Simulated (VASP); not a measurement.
Write the native input for VASP 6.6.1 that does the following.

```yaml
Task: single point
Functional: PBE0
Potentials_or_basis: VASP PAW PBE potentials, release 64 (Cd, Se)
Cutoff: 520 eV
k_mesh: 6 × 6 × 6
Occupations: gaussian, width 0.01 eV
Spin: no spin polarisation
Dipole_correction: no
Grid_for_exact_exchange_PRECFOCK: Normal
Further_INCAR_settings: ALGO = Normal; EDIFF = 1e-07; NBANDS = 16
Share_of_exact_exchange: 0.25
```

CdSe:

```xyz
2
Lattice="0.0000 3.0678 3.0678 3.0678 0.0000 3.0678 3.0678 3.0678 0.0000" Properties=species:S:1:pos:R:3 pbc="T T T"
Cd    0.0000    0.0000    0.0000
Se    1.5339    1.5339    1.5339
```

These files were run (other wordings do the same):

POSCAR

```
CdSe
1.0
    0.0000000000      3.0677809654      3.0677809654
    3.0677809654      0.0000000000      3.0677809654
    3.0677809654      3.0677809654      0.0000000000
Cd Se
1 1
Direct
    0.0000000000      0.0000000000      0.0000000000
    0.2500000000      0.2500000000      0.2500000000
```

INCAR.step1

```
SYSTEM = CdSe
PREC = Accurate
ENCUT = 520
EDIFF = 1E-5
ISMEAR = 0
SIGMA = 0.01
LREAL = .False.
LASPH = .True.
NELM = 80
ALGO = Normal
ISIF = 2
LWAVE = .True.
GGA = PE
NBANDS = 16
```

INCAR.step2

```
SYSTEM = CdSe
PREC = Accurate
ENCUT = 520
EDIFF = 1E-7
ISMEAR = 0
SIGMA = 0.01
LREAL = .False.
LASPH = .True.
NELM = 80
ALGO = Normal
ISIF = 2
LWAVE = .False.
LCHARG = .True.
GGA = PE
LHFCALC = .True.
AEXX = 0.25
PRECFOCK = Normal
LELF = .True.
LVHAR = .True.
ISTART = 1
NBANDS = 16
```

KPOINTS

```
regular mesh
0
Gamma
  6 6 6
  0 0 0
```

Potentials or basis: VASP PAW PBE potentials, release 64 (Cd, Se).

Command:

```sh
$ cat potpaw_PBE.64/Cd/POTCAR potpaw_PBE.64/Se/POTCAR > POTCAR
$ cp INCAR.step1 INCAR
$ mpirun -np 1 vasp_std > vasp.out
$ cp INCAR.step2 INCAR
$ mpirun -np 1 vasp_std > vasp.out
```

Results of the run:

```
Pressure               : 0.2 GPa
Band gap on the k mesh : 2.11 eV
```

Caveat: the structure was generated, so it needn't be the stable form of CdSe; the PAW data sets were made with another functional, which shifts forces and pressure a little.

It took 51 min on 1 thread of Intel(R) Xeon(R) 6975P-C (Granite Rapids), on a shared host, peak memory 0.21 GiB.
